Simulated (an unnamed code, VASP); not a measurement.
# BaTiO3: VASP beside the unnamed code

INCAR

```
PREC = Accurate
ENCUT = 1340
EDIFF = 1E-6
ISMEAR = 0
SIGMA = 0.02
LREAL = False
LASPH = True
NELM = 200
ALGO = Normal
ISIF = 2
LWAVE = False
LCHARG = False
LMAXMIX = 4
LDAU = True
LDAUTYPE = 2
LDAUL = -1 2 -1
LDAUU = 0 4 0
LDAUJ = 0 0 0
LDAUPRINT = 1
GGA = PE
NBANDS = 28
GGA_COMPAT = False
```

The input KPOINTS:

```
regular mesh
0
Gamma
  6 6 6
```

The input POSCAR:

```
BaTiO3
1.0
    2.8605249332      1.6515248402      2.3462108881
   -2.8605249332      1.6515248402      2.3462108881
    0.0000000000     -3.3030496804      2.3462108880
Ba Ti O
1 1 3
Direct
    0.0011724682      0.0011724682      0.0011724682
    0.5112785989      0.5112785989      0.5112785989
    0.4887886432      0.9810726465      0.4887886432
    0.4887886432      0.4887886432      0.9810726465
    0.9810726465      0.4887886432      0.4887886432
```

Input for the unnamed code:

```yaml
crystal:
  lattice:
    - [2.8605249165, 1.6515248305, 2.3462108747]
    - [-2.8605249165, 1.6515248305, 2.3462108747]
    - [0.0, -3.3030496611, 2.3462108747]
  atoms:
    - { symbol: Ba, position: [0.0011724735, 0.0011724735, 0.0011724735] }
    - { symbol: Ti, position: [0.5112785985, 0.5112785985, 0.5112785985] }
    - { symbol: O, position: [0.4887886413, 0.9810726456, 0.4887886413] }
    - { symbol: O, position: [0.4887886413, 0.4887886413, 0.9810726456] }
    - { symbol: O, position: [0.9810726456, 0.4887886413, 0.4887886413] }
basis:
  ecutwfc: 420
kpoints:
  mp_grid: { grid: [6, 6, 6] }
  band_path: { path: [VBM, CBM], npoints: 2 }
hamiltonian:
  xc: pbe
  hubbard: { sites: [{ species: Ti, l: d, u_eff: 4.0 }] }
scf:
  occupations: { method: gaussian, width: 0.02 }
output:
  forces: true
  stress: true
  eigenvalues: true
checkpoint:
  read: start.run
  write: ck
  compress: false
  write_wavefunctions: false
  write_every: 100000
```

Alike in both runs: task single point; functional PBE; k mesh 6 × 6 × 6; occupations gaussian, width 0.02 eV; no spin polarisation; Hubbard terms Ti d U = 4.0 eV.

|  | VASP | unnamed code |
| --- | --- | --- |
| version | VASP 6.6.1 | unnamed code |
| potentials or method | VASP PAW PBE potentials, release 64 (Ba_sv, Ti_sv, O_h) | scalar-relativistic, plane waves, PAW |
| plane-wave cutoff (eV) | 1340 | 420 |
| valence electrons in the cell | 40 | 40 |

```tsv
	VASP	unnamed code	unnamed code less VASP
gap on the k mesh at the Fermi level (eV)	2.63	2.64	+0.019
least direct gap on the mesh (eV)	3.03	3.03	+0.003
pressure (GPa)	3.2	0.0	-3.18
traceless stress, the component that is largest in VASP (GPa)	-0.27	0.00	+0.272
rms of the force components (eV/Å)	0.215	0.001	-0.2143
```

The programs project onto different local orbitals, so the same U acts differently, and such runs can settle in different states. Atom by atom the forces differ by 0.216 eV/Å (rms over components).

Spin-orbit coupling is off throughout.

Cost of the runs:

|  | VASP | unnamed code |
| --- | --- | --- |
| wall time | not given | 21 s |
| run on | 1 core | 1 thread |
| processor | Intel Xeon 6975P-C (Granite Rapids) | Arm Neoverse V2 |
| launch command | `mpirun -np 1 vasp_std > vasp.out` | `dft run input.yaml --threads 1 --pin off --max-ram 2560MiB --backend cpu --events-out ev --progress --plain --runs-dir out` |

Each time is that of a single run on a host shared with other jobs, which can slow it. A run may also have computed things that aren't shown. The unnamed code was a development build.
